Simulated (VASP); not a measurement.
# Hf2H (R-3m) in VASP: single point with PBE

Aim: the single point of Hf2H with PBE.

Program: VASP 6.6.1. These are calculated values, not measurements. Logs are shortened: lines on timing, memory, paths and dates and some standing lists are left out, and cuts for length are marked.

## (1) The cell of the first run

The structure is trigonal, space group R-3m (No. 166). Conventional cell: a = 4.975 Å, b = 4.975 Å, c = 6.861 Å, α = 90.00°, β = 90.00°, γ = 120.00°. Hf (site symmetry 3m) has 1 H at 1.85 Å within 2.5 Å. H (site symmetry -3m) has 2 Hf at 1.85 Å within 2.5 Å.

## (2) Single point, PBE

Contents of POSCAR:

```
Hf2H
1.0
    2.4875116688      1.4361655316      2.2870268737
   -2.4875116688      1.4361655316      2.2870268737
    0.0000000000     -2.8723310632      2.2870268737
Hf H
2 1
Direct
    0.7702078155      0.7702078155      0.7702078155
    0.2297921845      0.2297921845      0.2297921845
    0.5000000000      0.5000000000      0.5000000000
```

Contents of INCAR.step1:

```
SYSTEM = Hf2H
PREC = Accurate ; ENCUT = 520
EDIFF = 1E-6 ; ISMEAR = 0
SIGMA = 0.1 ; LREAL = .False.
LASPH = .True. ; NELM = 100
ALGO = Normal ; ISIF = 2
LWAVE = .False. ; LCHARG = .True.
LMAXMIX = 4 ; GGA = PE
NBANDS = 18
```

Contents of KPOINTS.step1:

```
regular mesh
0
Gamma
  12 12 12
  0 0 0
```

Contents of INCAR.step2:

```
SYSTEM = Hf2H
PREC = Accurate ; ENCUT = 520
EDIFF = 1E-6 ; ISMEAR = -5
SIGMA = 0.1 ; LREAL = .False.
LASPH = .True. ; NELM = 100
ALGO = Normal ; ISIF = 2
LWAVE = .False. ; LCHARG = .False.
LMAXMIX = 4 ; GGA = PE
LORBIT = 11 ; NBANDS = 18
NEDOS = 1001 ; ICHARG = 11
```

Contents of KPOINTS.step2:

```
regular mesh
0
Gamma
  18 18 18
  0 0 0
```

Potentials or basis: VASP PAW PBE potentials, release 64 (Hf_pv, H).

On the command line:

```console
$ cat potpaw_PBE.64/Hf_pv/POTCAR potpaw_PBE.64/H/POTCAR > POTCAR
$ cp INCAR.step1 INCAR
$ cp KPOINTS.step1 KPOINTS
$ mpirun -np 1 vasp_std > vasp.out
$ cp INCAR.step2 INCAR
$ cp KPOINTS.step2 KPOINTS
$ mpirun -np 1 vasp_std > vasp.out
```

OUTCAR:

```text
SYSTEM = Hf2H
   PREC = Accurate
   ENCUT = 520
   EDIFF = 1E-6
   ISMEAR = -5
   LREAL = .False.
   LASPH = .True.
   NELM = 100
   ISIF = 2
   GGA = PE
   LORBIT = 11
   ICHARG = 11

 ion  position               nearest neighbor table
   1  0.770  0.770  0.770-   3 1.85   2 3.00   2 3.00   2 3.00   2 3.15   2 3.20   2 3.20   2 3.20
                             2 3.71
   2  0.230  0.230  0.230-   3 1.85   1 3.00   1 3.00   1 3.00   1 3.15   1 3.20   1 3.20   1 3.20
                             1 3.71
   3  0.500  0.500  0.500-   1 1.85   2 1.85

  LATTYP: Found a trigonal (rhomboedric) cell.
 ALAT       =     3.6716178529
 COS(alpha) =     0.0819944577

  Lattice vectors:

 A1 = (   2.4875116688,   1.4361655316,   2.2870268737)
 A2 = (  -2.4875116688,   1.4361655316,   2.2870268737)
 A3 = (   0.0000000000,  -2.8723310632,   2.2870268737)

Analysis of symmetry for initial positions (statically):
=====================================================================
 Subroutine PRICEL returns:
 Original cell was already a primitive cell.

 Routine SETGRP: Setting up the symmetry group for a
 trigonal (rhombohedral) supercell.

 Subroutine GETGRP returns: Found 12 space group operations
 (whereof 12 operations were pure point group operations)
 out of a pool of 12 trial point group operations.

The static configuration has the point symmetry D_3d.

Analysis of symmetry for dynamics (positions and initial velocities):
=====================================================================
 Subroutine PRICEL returns:
 Original cell was already a primitive cell.

 Routine SETGRP: Setting up the symmetry group for a
 trigonal (rhombohedral) supercell.

 Subroutine GETGRP returns: Found 12 space group operations
 (whereof 12 operations were pure point group operations)
 out of a pool of 12 trial point group operations.

The dynamic configuration has the point symmetry D_3d.

 Subroutine INISYM returns: Found 12 space group operations
 (whereof 12 operations are pure point group operations),
 and found     1 'primitive' translations

----------------------------------------------------------------------------------------

                                     Primitive cell

  volume of cell :      49.0221

  direct lattice vectors                    reciprocal lattice vectors
     2.487511669  1.436165532  2.287026874     0.201004082  0.116049761  0.145749636
    -2.487511669  1.436165532  2.287026874    -0.201004082  0.116049761  0.145749636
     0.000000000 -2.872331063  2.287026874     0.000000000 -0.232099522  0.145749636

  length of vectors
     3.671617853  3.671617853  3.671617853     0.274067773  0.274067773  0.274067773

  position of ions in fractional coordinates (direct lattice)
     0.770207816  0.770207816  0.770207816
     0.229792184  0.229792184  0.229792184
     0.500000000  0.500000000  0.500000000

  ion indices of the primitive-cell ions
   primitive index   ion index
                 1           1
                 2           2
                 3           3

----------------------------------------------------------------------------------------

 KPOINTS: regular mesh

Automatic generation of k-mesh.
 Grid dimensions read from file:
 generate k-points for:   18   18   18

 Generating k-lattice:

  Cartesian coordinates                     Fractional coordinates (reciprocal lattice)
     0.011166893  0.006447209  0.008097202     0.055555556  0.000000000 -0.000000000
    -0.011166893  0.006447209  0.008097202     0.000000000  0.055555556 -0.000000000
     0.000000000 -0.012894418  0.008097202    -0.000000000 -0.000000000  0.055555556

  Length of vectors
     0.015225987  0.015225987  0.015225987

  Shift w.r.t. Gamma in fractional coordinates (k-lattice)
     0.000000000  0.000000000  0.000000000

 TETIRR: Found   2916 inequivalent tetrahedra from    34992

 Subroutine IBZKPT returns following result:
 ===========================================

 Found    580 irreducible k-points:

 Following reciprocal coordinates:
            Coordinates               Weight
  0.000000  0.000000  0.000000      1.000000
  0.055556  0.000000  0.000000      6.000000
  0.111111  0.000000  0.000000      6.000000
  0.166667 -0.000000  0.000000      6.000000
  0.222222 -0.000000 -0.000000      6.000000
  0.277778  0.000000 -0.000000      6.000000
[... 16 lines left out ...]
 -0.277778  0.055556  0.000000     12.000000
 -0.222222  0.055556 -0.000000     12.000000
 [... further k-points ...]
   k-points           NKPTS =    580   k-points in BZ     NKDIM =    580   number of bands    NBANDS=     18
   number of dos      NEDOS =   1001   number of ions     NIONS =      3
   total plane-waves  NPLWV =  21952
   dimension x,y,z NGX =    28 NGY =   28 NGZ =   28
   dimension x,y,z NGXF=    56 NGYF=   56 NGZF=   56
   ions per type =               2   1
   NGX,Y,Z   is equivalent  to a cutoff of  12.68, 12.68, 12.68 a.u.
   NGXF,Y,Z  is equivalent  to a cutoff of  25.36, 25.36, 25.36 a.u.
 SYSTEM =  Hf2H
   PREC   = accura    normal or accurate (medium, high low for compatibility)
   ISTART =      0    job   : 0-new  1-cont  2-samecut
   ICHARG =     11    charge: 1-file 2-atom 10-const
   ISPIN  =      1    spin polarized calculation?
   LNONCOLLINEAR =      F non collinear calculations
   LSORBIT =      F    spin-orbit coupling
   LASPH  =      T    aspherical Exc in radial PAW
   ENCUT  =  520.0 eV  38.22 Ry    6.18 a.u.   6.83  6.83  6.83*2*pi/ulx,y,z
   NELM   =    100;   NELMIN=  2; NELMDL=  0     # of ELM steps
   EDIFF  = 0.1E-05   stopping-criterion for ELM
   LREAL  =      F    real-space projection
   EDIFFG = 0.1E-04   stopping-criterion for IOM
   NSW    =      0    number of steps for IOM
   IBRION =     -1    ionic relax: 0-MD 1-quasi-New 2-CG
   NFREE  =      0    steps in history (QN), initial steepest desc. (CG)
   ISIF   =      2    stress and relaxation
   ISYM   =      2    0-nonsym 1-usesym 2-fastsym
   POTIM  = 0.5000    time-step for ionic-motion
   TEBEG  =    0.0;   TEEND  =   0.0 temperature during run
   PSTRESS=    0.0 pullay stress
   NELECT =      21.0000    total number of electrons
   NUPDOWN=      -1.0000    fix difference up-down
   EMIN   =  10.00;   EMAX   =-10.00  energy-range for DOS
   EFERMI =   0.00;   METHOD = LEGACY
   ISMEAR =    -5;   SIGMA  =   0.10  broadening in eV -4-tet -1-fermi 0-gaus
   EFERMI_NEDOS =   21; number of points for ismear=-14 and -15
   IALGO  =     38    algorithm
   IMIX   =      4    mixing-type and parameters
     AMIX     =   0.40;   BMIX     =  1.00
     AMIX_MAG =   1.60;   BMIX_MAG =  1.00
  volume/ion in A,a.u.               =      16.34       110.27
  Fermi-wavevector in a.u.,A,eV,Ry     =   1.234101  2.332112 20.721730  1.523004
  Thomas-Fermi vector in A             =   2.368804
   LORBIT       =     11    0 simple, 1 ext, 2 COOP (PROOUT), +10 PAW based schemes
   GGA     = PE    functional components
   LHFCALC =     F    Hartree Fock is set to
   AEXX    =    0.0000 exact exchange contribution
   IVDW    =     0    specifies the selected vdW correction
   LEPSILON=     F    determine dielectric tensor
   LRPA    =     F    only Hartree local field effects (RPA)
 non-spin polarized calculation
 Fermi weights with tetrahedron method with Bloechl corrections
  energy-cutoff  :      520.00
  volume of cell :       49.02
 maximum number of plane-waves:      1340

 number of electron      21.0000000 magnetization

 Free energy of the ion-electron system (eV)
  ---------------------------------------------------
  ext. energy  EPLUGINS =         0.00000000
  ---------------------------------------------------
  free energy    TOTEN  =       -22.52717008 eV

  energy without entropy =      -22.52717008  energy(sigma->0) =      -22.52717008

 E-fermi :   4.0898     XC(G=0): -11.0898

 val. band max:        4.1248820426   @ k =   0.3889   0.0556   0.0556
 cond. band min:       4.0519152618   @ k =   0.3333   0.3333   0.1667
 fundamental gap:     -0.0729667808
 Fermi energy:         4.0897575367

 k-point     1 :       0.0000    0.0000    0.0000
  band No.  band energies     occupation
      1     -26.4087      2.00000
      2     -26.4087      2.00000
      3     -26.1789      2.00000
      4     -25.8469      2.00000
      5     -25.8406      2.00000
      6     -25.8406      2.00000
[... 10 lines left out ...]
     17      10.4587      0.00000
     18      10.4780      0.00000

 k-point     2 :       0.0556    0.0000    0.0000
  band No.  band energies     occupation
      1     -26.4065      2.00000
      2     -26.4050      2.00000
      3     -26.1777      2.00000
      4     -25.8510      2.00000
      5     -25.8460      2.00000
      6     -25.8441      2.00000
[... 10 lines left out ...]
     17      10.1841      0.00000
     18      10.3783      0.00000

 k-point     3 :       0.1111    0.0000    0.0000
  band No.  band energies     occupation
      1     -26.4000      2.00000
      2     -26.3943      2.00000
      3     -26.1741      2.00000
      4     -25.8694      2.00000
      5     -25.8554      2.00000
      6     -25.8543      2.00000
[... 10 lines left out ...]
     17       9.6895      0.00000
     18      10.1140      0.00000

 k-point     4 :       0.1667   -0.0000    0.0000
  band No.  band energies     occupation
      1     -26.3894      2.00000
      2     -26.3770      2.00000
      3     -26.1677      2.00000
      4     -25.9009      2.00000
      5     -25.8708      2.00000
      6     -25.8681      2.00000
[... 375 lines left out ...]
      4     -26.0538      2.00000
      5     -25.9446      2.00000
      6     -25.9169      2.00000
[... 10 lines left out ...]
     17       8.9848      0.00000
     18       9.2348      0.00000

 k-point    23 :      -0.2778    0.0556    0.0000
  band No.  band energies     occupation
      1     -26.3617      2.00000
      2     -26.2994      2.00000
      3     -26.1574      2.00000
      4     -26.0160      2.00000
      5     -25.9184      2.00000
      6     -25.8933      2.00000
[... 10 lines left out ...]
     17       9.0894      0.00000
     18       9.4565      0.00000

 k-point    24 :      -0.2222    0.0556   -0.0000
  band No.  band energies     occupation
      1     -26.3789      2.00000
      2     -26.3284      2.00000
      3     -26.1675      2.00000
      4     -25.9701      2.00000
      5     -25.8948      2.00000
      6     -25.8727      2.00000
[... 10 lines left out ...]
     17       9.1474      0.00000
     18       9.6396      0.00000

 [... further k-points ...]

------------------------ aborting loop because EDIFF is reached ----------------------------------------

  FORCE on cell =-STRESS in cart. coord.  units (eV):
  Direction    XX          YY          ZZ          XY          YZ          ZX
  --------------------------------------------------------------------------------------
  -------------------------------------------------------------------------------------
  Total       -0.1207633     -0.1207633     -0.1373656      0.0000000     -0.0000000      0.0000000
  in kB       -3.9468761     -3.9468761     -4.4894843      0.0000000     -0.0000000      0.0000000
  external PRESSURE =      -4.1277455 kB  Pullay stress =       0.0000000 kB

 VOLUME and BASIS-vectors are now :
 -----------------------------------------------------------------------------
  energy-cutoff  :      520.00
  volume of cell :       49.02
      direct lattice vectors                 reciprocal lattice vectors
     2.487511669  1.436165532  2.287026874     0.201004082  0.116049761  0.145749636
    -2.487511669  1.436165532  2.287026874    -0.201004082  0.116049761  0.145749636
     0.000000000 -2.872331063  2.287026874     0.000000000 -0.232099522  0.145749636

 POSITION                                       TOTAL-FORCE (eV/Angst)
 -----------------------------------------------------------------------------------
      0.00000      0.00000      5.28446        -0.000000      0.000000     -0.005551
      0.00000      0.00000      1.57662        -0.000000     -0.000000      0.005551
      0.00000      0.00000      3.43054         0.000000     -0.000000      0.000000
 -----------------------------------------------------------------------------------
    total drift:                               -0.000000      0.000000     -0.000000

  FREE ENERGIE OF THE ION-ELECTRON SYSTEM (eV)
  ---------------------------------------------------
  free  energy   TOTEN  =       -22.5271700804 eV

  energy  without entropy=      -22.5271700804  energy(sigma->0) =      -22.52717008

 total charge

# of ion       s       p       d       tot
------------------------------------------
    1        0.370   6.366   1.584   8.320
    2        0.370   6.366   1.584   8.320
    3        0.573   0.017   0.000   0.589
--------------------------------------------------
tot          1.312  12.749   3.169  17.230
```

Wall time 2.1 min (1 thread of Intel Xeon 6975P-C (Granite Rapids), shared host); peak memory 0.51 GiB.

What came out:

```
Valence electrons inside the program's atomic spheres : Hf 8.32; H 0.59
```

Caveat: spin-orbit coupling is left out, which moves the levels of the heavy elements.
